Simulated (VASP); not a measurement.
# NbFe2N3 (P6/mmm) in VASP: a series of runs

NbFe2N3 is run at these levels: PBE; tasks: single point, relaxation of cell and atoms.

All numbers are computed with VASP 6.6.1; they aren't measurements. Logs are shortened: lines on timing, memory, paths and dates and some standing lists are left out, and cuts for length are marked.

## Step 1: The cell of the first run

The structure is hexagonal, space group P6/mmm (No. 191). The conventional cell has a = 5.806 Å, b = 5.806 Å, c = 2.624 Å, α = 90.00°, β = 90.00°, γ = 120.00°. Within 3.5 Å of Nb (site symmetry 6/mmm) lie 2 Nb at 2.62 Å and 12 N at 3.19 Å. Within 2.2 Å of Fe (site symmetry -6m2) lie 3 N at 1.68 Å. N (site symmetry mmm) has 2 Fe at 1.68 Å within 2.2 Å.

## Step 2: Single point, PBE

INCAR reads:

```
SYSTEM = NbFe2N3
  PREC = Accurate
  ENCUT = 520
  EDIFF = 1E-7
  ISMEAR = 0
  SIGMA = 0.1
  LREAL = .FALSE.
  LASPH = .TRUE.
  NELM = 80
  ALGO = Normal
  ISIF = 2
  LWAVE = .FALSE.
  LCHARG = .FALSE.
  GGA = PE
  NBANDS = 31
```

KPOINTS reads:

```
Automatic mesh
0
G
  6 6 14
  0 0 0
```

POSCAR reads:

```
NbFe2N3
1.0
    5.8062116919      0.0000000000      0.0000000000
   -2.9031058459      5.0283268249      0.0000000000
    0.0000000000      0.0000000000      2.6242397401
Nb Fe N
1 2 3
Direct
    0.0000000000      0.0000000000      0.5000000000
    0.3333333333      0.6666666667      0.0000000000
    0.6666666667      0.3333333333      0.0000000000
    0.5000000000      0.0000000000      0.0000000000
    0.0000000000      0.5000000000      0.0000000000
    0.5000000000      0.5000000000      0.0000000000
```

Potentials or basis: VASP PAW PBE potentials, release 64 (Nb_sv, Fe, N).

Started as:

```sh
$ cat potpaw_PBE.64/Nb_sv/POTCAR potpaw_PBE.64/Fe/POTCAR potpaw_PBE.64/N/POTCAR > POTCAR
$ mpirun -np 1 vasp_std > vasp.out
```

OUTCAR:

```text
SYSTEM = NbFe2N3
   PREC = Accurate
   ENCUT = 520
   EDIFF = 1E-7
   ISMEAR = 0
   LREAL = .FALSE.
   LASPH = .TRUE.
   NELM = 80
   ISIF = 2
   GGA = PE

 ion  position               nearest neighbor table
   1  0.000  0.000  0.500-
   2  0.333  0.667  0.000-   4 1.68   5 1.68   6 1.68
   3  0.667  0.333  0.000-   4 1.68   5 1.68   6 1.68
   4  0.500  0.000  0.000-   2 1.68   3 1.68
   5  0.000  0.500  0.000-   2 1.68   3 1.68
   6  0.500  0.500  0.000-   2 1.68   3 1.68

  LATTYP: Found a hexagonal cell.
 ALAT       =     5.8062116919
 C/A-ratio  =     0.4519710750

  Lattice vectors:

 A1 = (   5.8062116919,   0.0000000000,   0.0000000000)
 A2 = (  -2.9031058459,   5.0283268249,   0.0000000000)
 A3 = (   0.0000000000,   0.0000000000,   2.6242397401)

Analysis of symmetry for initial positions (statically):
=====================================================================
 Subroutine PRICEL returns:
 Original cell was already a primitive cell.

 Routine SETGRP: Setting up the symmetry group for a
 hexagonal supercell.

 Subroutine GETGRP returns: Found 24 space group operations
 (whereof 24 operations were pure point group operations)
 out of a pool of 24 trial point group operations.

The static configuration has the point symmetry D_6h.

Analysis of symmetry for dynamics (positions and initial velocities):
=====================================================================
 Subroutine PRICEL returns:
 Original cell was already a primitive cell.

 Routine SETGRP: Setting up the symmetry group for a
 hexagonal supercell.

 Subroutine GETGRP returns: Found 24 space group operations
 (whereof 24 operations were pure point group operations)
 out of a pool of 24 trial point group operations.

The dynamic configuration has the point symmetry D_6h.

 Subroutine INISYM returns: Found 24 space group operations
 (whereof 24 operations are pure point group operations),
 and found     1 'primitive' translations

----------------------------------------------------------------------------------------

                                     Primitive cell

  volume of cell :      76.6161

  direct lattice vectors                    reciprocal lattice vectors
     5.806211692  0.000000000  0.000000000     0.172229339  0.099436655  0.000000000
    -2.903105846  5.028326825  0.000000000     0.000000000  0.198873310  0.000000000
     0.000000000  0.000000000  2.624239740     0.000000000  0.000000000  0.381062745

  length of vectors
     5.806211692  5.806211692  2.624239740     0.198873310  0.198873310  0.381062745

  position of ions in fractional coordinates (direct lattice)
     0.000000000  0.000000000  0.500000000
     0.333333333  0.666666667  0.000000000
     0.666666667  0.333333333  0.000000000
     0.500000000  0.000000000  0.000000000
     0.000000000  0.500000000  0.000000000
     0.500000000  0.500000000  0.000000000

  ion indices of the primitive-cell ions
   primitive index   ion index
                 1           1
                 2           2
                 3           3
                 4           4
                 5           5
                 6           6

----------------------------------------------------------------------------------------

 KPOINTS: Automatic mesh

Automatic generation of k-mesh.
 Grid dimensions read from file:
 generate k-points for:    6    6   14

 Generating k-lattice:

  Cartesian coordinates                     Fractional coordinates (reciprocal lattice)
     0.028704890  0.016572776  0.000000000     0.166666667  0.000000000  0.000000000
     0.000000000  0.033145552  0.000000000     0.000000000  0.166666667  0.000000000
     0.000000000  0.000000000  0.027218768     0.000000000  0.000000000  0.071428571

  Length of vectors
     0.033145552  0.033145552  0.027218768

  Shift w.r.t. Gamma in fractional coordinates (k-lattice)
     0.000000000  0.000000000  0.000000000

 Subroutine IBZKPT returns following result:
 ===========================================

 Found     56 irreducible k-points:

 Following reciprocal coordinates:
            Coordinates               Weight
  0.000000  0.000000  0.000000      1.000000
  0.166667  0.000000  0.000000      6.000000
  0.333333 -0.000000  0.000000      6.000000
  0.500000 -0.000000  0.000000      3.000000
  0.166667  0.166667  0.000000      6.000000
  0.333333  0.166667  0.000000     12.000000
[... 16 lines left out ...]
  0.166667  0.000000  0.214286     12.000000
  0.333333 -0.000000  0.214286     12.000000
 [... further k-points ...]
   k-points           NKPTS =     56   k-points in BZ     NKDIM =     56   number of bands    NBANDS=     31
   number of dos      NEDOS =    301   number of ions     NIONS =      6
   total plane-waves  NPLWV =  46080
   dimension x,y,z NGX =    48 NGY =   48 NGZ =   20
   dimension x,y,z NGXF=    96 NGYF=   96 NGZF=   40
   ions per type =               1   2   3
   NGX,Y,Z   is equivalent  to a cutoff of  13.74, 13.74, 12.67 a.u.
[... 47 lines left out ...]
 NGX is ok and might be reduce to    48
   NGX = 21   NGY = 21   NGZ =  9

 number of electron      44.0000008 magnetization

 Free energy of the ion-electron system (eV)
  ---------------------------------------------------
  ext. energy  EPLUGINS =         0.00000000
  ---------------------------------------------------
  free energy    TOTEN  =       -45.98442400 eV

  energy without entropy =      -45.95518100  energy(sigma->0) =      -45.96980250

 E-fermi :   6.0589     XC(G=0): -11.2770

 val. band max:        6.0550318638   @ k =   0.3333  -0.0000   0.0000
 cond. band min:       6.0631216836   @ k =   0.1667   0.0000   0.4286
 fundamental gap:      0.0080898197
 Fermi energy:         6.0588574253

 k-point     1 :       0.0000    0.0000    0.0000
  band No.  band energies     occupation
      1     -49.9830      2.00000
      2     -26.2208      2.00000
      3     -26.2208      2.00000
      4     -24.6366      2.00000
      5     -10.3329      2.00000
      6      -9.1016      2.00000
[... 23 lines left out ...]
     30       8.9413      0.00000
     31       9.6547      0.00000

 k-point     2 :       0.1667    0.0000    0.0000
  band No.  band energies     occupation
      1     -49.9830      2.00000
      2     -26.2210      2.00000
      3     -26.2209      2.00000
      4     -24.6366      2.00000
      5     -10.2640      2.00000
      6      -9.1851      2.00000
[... 23 lines left out ...]
     30       8.9633      0.00000
     31       9.2599      0.00000

 k-point     3 :       0.3333   -0.0000    0.0000
  band No.  band energies     occupation
      1     -49.9830      2.00000
      2     -26.2214      2.00000
      3     -26.2210      2.00000
      4     -24.6366      2.00000
      5     -10.0821      2.00000
      6      -9.3950      2.00000
[... 23 lines left out ...]
     30       8.6997      0.00000
     31       8.9614      0.00000

 k-point     4 :       0.5000   -0.0000    0.0000
  band No.  band energies     occupation
      1     -49.9830      2.00000
      2     -26.2216      2.00000
      3     -26.2210      2.00000
      4     -24.6366      2.00000
      5      -9.9272      2.00000
      6      -9.5633      2.00000
[... 23 lines left out ...]
     30       8.9679      0.00000
     31       8.9810      0.00000

 k-point     5 :       0.1667    0.1667    0.0000
  band No.  band energies     occupation
      1     -49.9830      2.00000
      2     -26.2213      2.00000
      3     -26.2210      2.00000
      4     -24.6366      2.00000
      5     -10.1369      2.00000
      6      -9.3303      2.00000
[... 23 lines left out ...]
     30       8.8417      0.00000
     31       8.9615      0.00000
[... 542 lines left out ...]
     30       7.7253      0.00000
     31       7.8725      0.00000

 k-point    22 :       0.0000    0.0000    0.2143
  band No.  band energies     occupation
      1     -49.8889      2.00000
      2     -26.1386      2.00000
      3     -26.1386      2.00000
      4     -25.3574      2.00000
      5      -9.8761      2.00000
      6      -8.7273      2.00000
[... 23 lines left out ...]
     30       7.6164      0.00000
     31       9.9029      0.00000

 k-point    23 :       0.1667    0.0000    0.2143
  band No.  band energies     occupation
      1     -49.8889      2.00000
      2     -26.1387      2.00000
      3     -26.1387      2.00000
      4     -25.3574      2.00000
      5      -9.8137      2.00000
      6      -8.8052      2.00000
[... 23 lines left out ...]
     30       7.6103      0.00000
     31       9.5925      0.00000

 k-point    24 :       0.3333   -0.0000    0.2143
  band No.  band energies     occupation
      1     -49.8889      2.00000
      2     -26.1390      2.00000
      3     -26.1387      2.00000
      4     -25.3574      2.00000
      5      -9.6489      2.00000
      6      -9.0005      2.00000
[... 23 lines left out ...]
     30       7.6481      0.00000
     31       8.9890      0.00000

 [... further k-points ...]
[... 5 lines left out ...]
  --------------------------------------------------------------------------------------
  -------------------------------------------------------------------------------------
  Total        1.1522031      1.1522031     -0.1420294      0.0000000     -0.0000000      0.0000000
  in kB       24.0946009     24.0946009     -2.9700864      0.0000000     -0.0000000      0.0000000
  external PRESSURE =      15.0730385 kB  Pullay stress =       0.0000000 kB

 VOLUME and BASIS-vectors are now :
 -----------------------------------------------------------------------------
  energy-cutoff  :      520.00
  volume of cell :       76.62
      direct lattice vectors                 reciprocal lattice vectors
     5.806211692  0.000000000  0.000000000     0.172229339  0.099436655  0.000000000
    -2.903105846  5.028326825  0.000000000     0.000000000  0.198873310  0.000000000
     0.000000000  0.000000000  2.624239740     0.000000000  0.000000000  0.381062745

 POSITION                                       TOTAL-FORCE (eV/Angst)
 -----------------------------------------------------------------------------------
      0.00000      0.00000      1.31212        -0.000000      0.000000      0.000000
     -0.00000      3.35222      0.00000        -0.000000      0.000000     -0.000000
      2.90311      1.67611      0.00000         0.000000     -0.000000      0.000000
      2.90311      0.00000      0.00000        -0.000000      0.000000      0.000000
     -1.45155      2.51416      0.00000        -0.000000      0.000000      0.000000
      1.45155      2.51416      0.00000        -0.000000      0.000000      0.000000
 -----------------------------------------------------------------------------------
    total drift:                               -0.000000      0.000000      0.000000

  FREE ENERGIE OF THE ION-ELECTRON SYSTEM (eV)
  ---------------------------------------------------
  free  energy   TOTEN  =       -45.9844240047 eV

  energy  without entropy=      -45.9551809989  energy(sigma->0) =      -45.96980250
```

It took 66 s on 1 thread of Intel Xeon 6975P-C (Granite Rapids), shared host; peak memory 0.29 GiB.

What came out:

| Quantity | Value |
| --- | --- |
| Free energy | -45.9844 eV |
| Pressure | 1.5 GPa |
| Band gap on the k mesh | zero (band 22 reaches 6.62 eV, above the bottom of band 23 at 5.12 eV) |

Caveat: the run has no spin polarisation. Spin polarisation is off, so any magnetic state and its effect on volume and gap are missing.

## Step 3: Single point, PBE, collinear spin, ferromagnetic start

This run uses another cell than the first one, of 12.04 Å³/atom, 0.943 times its volume.

INCAR reads:

```
SYSTEM = NbFe2N3
PREC = Accurate
ENCUT = 520
EDIFF = 1E-7
ISMEAR = 0
SIGMA = 0.1
LREAL = .False.
LASPH = .True.
NELM = 150
ALGO = Normal
ISIF = 2
LWAVE = .False.
LCHARG = .True.
ISPIN = 2
MAGMOM = 0 4 4 0 0 0
LORBIT = 11
LMAXMIX = 4
GGA = PE
LELF = .True.
LVHAR = .True.
NBANDS = 35
```

KPOINTS reads:

```
regular mesh
0
Gamma
  6 6 6
  0 0 0
```

POSCAR reads:

```
NbFe2N3
1.0
    4.8744650300      0.0000000000      0.0000000000
   -2.4372325100      4.2214105400      0.0000000000
    0.0000000000      0.0000000000      3.5092825500
Nb Fe N
1 2 3
Direct
    0.0000000000      0.0000000000      0.5000000000
    0.3333333300      0.6666666700      0.0000000000
    0.6666666700      0.3333333300      0.0000000000
    0.5000000000      0.0000000000      0.0000000000
    0.0000000000      0.5000000000      0.0000000000
    0.5000000000      0.5000000000      0.0000000000
```

Potentials or basis: VASP PAW PBE potentials, release 64 (Nb_sv, Fe, N).

Started as:

```sh
$ cat potpaw_PBE.64/Nb_sv/POTCAR potpaw_PBE.64/Fe/POTCAR potpaw_PBE.64/N/POTCAR > POTCAR
$ mpirun -np 1 vasp_std > vasp.out
```

Wall time 83 s (1 thread of Intel Xeon 6975P-C (Granite Rapids), shared host); peak memory 0.28 GiB.

The run converged. Its results:

| Quantity | Value |
| --- | --- |
| Free energy | -31.9203 eV |
| Pressure | 123.6 GPa |
| Net moment | -1.84 μB per cell |
| Site moments | Nb -1.48; Fe +0.03; N -0.00 μB |
| Valence electrons inside the program's atomic spheres | Nb 10.52; Fe 10.41; N 4.00 |

Stress tensor (GPa, compression positive):
```
189.80   0.00   0.00
  0.00 189.80   0.00
  0.00   0.00  -8.87
```

Levels at points of the mesh, in eV from the Fermi level:
Spin up:
```csv
k point,band 19,band 20,band 21,band 22,band 23,band 24
"(0.00, 0.00, 0.00)",-2.85,-2.85,-2.59,-1.64,-1.57,1.26
"(0.50, 0.00, 0.00)",-2.66,-0.82,-0.81,1.13,1.30,1.44
"(0.00, 0.00, 0.50)",-2.24,-2.24,-1.74,0.21,0.85,0.85
"(0.50, 0.00, 0.50)",-1.59,-1.17,-0.55,0.76,0.95,1.14
```
Spin down:
```
           k point  band 20  band 21  band 22  band 23  band 24  band 25  band 26  band 27
(0.00, 0.00, 0.00)    -2.89    -2.62    -2.33    -1.61     0.02     0.02     0.19     0.19
(0.50, 0.00, 0.00)    -1.69    -1.03     0.01     0.15     0.57     0.93     1.15     1.58
(0.00, 0.00, 0.50)    -2.23    -1.73    -0.43    -0.43     0.24     0.51     0.51     0.66
(0.50, 0.00, 0.50)    -1.61    -0.53    -0.41    -0.16     0.01     0.05     1.71     2.27
```

Caveat: only a ferromagnetic start was run, and an antiferromagnetic order may lie lower in energy. With open d or f shells a metallic result of PBE can be an artefact of self-interaction; +U or a hybrid may open a gap.

## Step 4: Relaxation of cell and atoms, PBE

This run uses another cell than the first one, of 12.72 Å³/atom, 0.996 times its volume.

INCAR reads:

```
SYSTEM = NbFe2N3
PREC = Accurate
ENCUT = 600
EDIFF = 1E-6
ISMEAR = 0
SIGMA = 0.1
LREAL = .False.
LASPH = .True.
NELM = 60
ALGO = Normal
ISIF = 3
LWAVE = .False.
LCHARG = .False.
GGA = PE
IBRION = 2
NSW = 100
EDIFFG = -0.01
```

KPOINTS reads:

```
regular mesh
0
Gamma
  6 6 14
  0 0 0
```

POSCAR reads:

```
NbFe2N3
1.0
    5.8077702812      0.0000000000      0.0000000000
   -2.9038851406      5.0296766029      0.0000000000
    0.0000000000      0.0000000000      2.6130503703
Nb Fe N
1 2 3
Direct
    0.0000000000      0.0000000000      0.5000000000
    0.3333333333      0.6666666667      0.0000000000
    0.6666666667      0.3333333333      0.0000000000
    0.5000000000      0.0000000000      0.0000000000
    0.0000000000      0.5000000000      0.0000000000
    0.5000000000      0.5000000000      0.0000000000
```

Started as:

```sh
$ cat potpaw_PBE.64/Nb_sv/POTCAR potpaw_PBE.64/Fe/POTCAR potpaw_PBE.64/N/POTCAR > POTCAR
$ mpirun -np 1 vasp_std > vasp.out
```

Run time: 2.5 min. Hardware: 1 thread of Intel Xeon 6975P-C (Granite Rapids), shared host; peak memory 0.33 GiB.

It converged, with:

```
Free energy                            : -45.9912 eV
Relaxed volume                         : 12.82 Å³/atom
Relaxed cell                           : a = 5.828 Å, b = 5.828 Å, c = 2.615 Å, α = 90.00°, β = 90.00°, γ = 120.00°
Space group after relaxing (to 0.05 Å) : P6/mmm (No. 191)
Energy gained by relaxing              : 0.7 meV/atom
Ionic steps                            : 3
Pressure after relaxing                : 0.0 GPa
Band gap on the k mesh                 : zero (band 22 reaches 6.58 eV, above the bottom of band 23 at 5.11 eV)
```

Stress tensor (GPa, compression positive):
```
-0.01  0.00  0.00
 0.00 -0.01  0.00
 0.00  0.00  0.08
```

The path:
| step | energy change (eV) | largest force (eV/Å) | pressure (GPa) | volume (Å³) |
| --- | --- | --- | --- | --- |
| 1 | 0.0000 | 0.0000 | 1.70 | 76.33 |
| 2 | 0.0043 | 0.0000 | -2.29 | 77.83 |
| 3 | -0.0040 | 0.0000 | 0.02 | 76.93 |

Final structure:
```
CELL_PARAMETERS angstrom
5.82837 0.00000 0.00000
-2.91418 5.04751 0.00000
0.00000 0.00000 2.61513
ATOMIC_POSITIONS crystal
Nb 0.00000 0.00000 0.50000
Fe 0.33333 0.66667 0.00000
Fe 0.66667 0.33333 0.00000
N 0.50000 0.00000 0.00000
N 0.00000 0.50000 0.00000
N 0.50000 0.50000 0.00000
```

Levels at points of the mesh, in eV from the Fermi level:
```tsv
k point	band 18	band 19	band 20	band 21	band 22	band 23	band 24	band 25	band 26
(0.00, 0.00, 0.00)	-2.42	-2.42	-2.14	-1.22	-1.22	-0.59	0.01	0.10	0.10
(0.50, 0.00, 0.00)	-2.68	-2.21	-1.20	-0.48	-0.33	0.65	0.70	0.71	0.96
(0.00, 0.00, 0.50)	-1.41	-1.41	-1.37	-0.76	-0.76	0.37	0.37	0.37	1.01
(0.50, 0.00, 0.50)	-2.14	-1.71	-1.30	-1.20	-0.24	0.44	0.66	0.86	0.90
```

Caveat: the run has no spin polarisation. With open d or f shells a metallic result of PBE can be an artefact of self-interaction; +U or a hybrid may open a gap.

## Step 5: The runs side by side

| task | spin | cell | k mesh | cutoff (eV) | gap on the mesh (eV) | pressure (GPa) |
| --- | --- | --- | --- | --- | --- | --- |
| single point | off | a = 5.806, b = 5.806, c = 2.624 Å, angles 90.0, 90.0, 120.0°, 6 atoms | 6 × 6 × 14 | 520 | none | 1.5 |
| single point | collinear, ferromagnetic start | a = 4.874, b = 4.874, c = 3.509 Å, angles 90.0, 90.0, 120.0°, 6 atoms | 6 × 6 × 6 | 520 | none | 123.6 |
| relaxation of cell and atoms | off | relaxed from a = 5.808, b = 5.808, c = 2.613 Å, angles 90.0, 90.0, 120.0°, 6 atoms | 6 × 6 × 14 | 600 | none | 0.0 |

Alike in all rows: level PBE; potentials or basis VASP PAW PBE potentials, release 64 (Nb_sv, Fe, N); smearing gaussian 0.1 eV.

Total energies depend on the potentials used, so only differences within one code and one set of settings carry meaning.
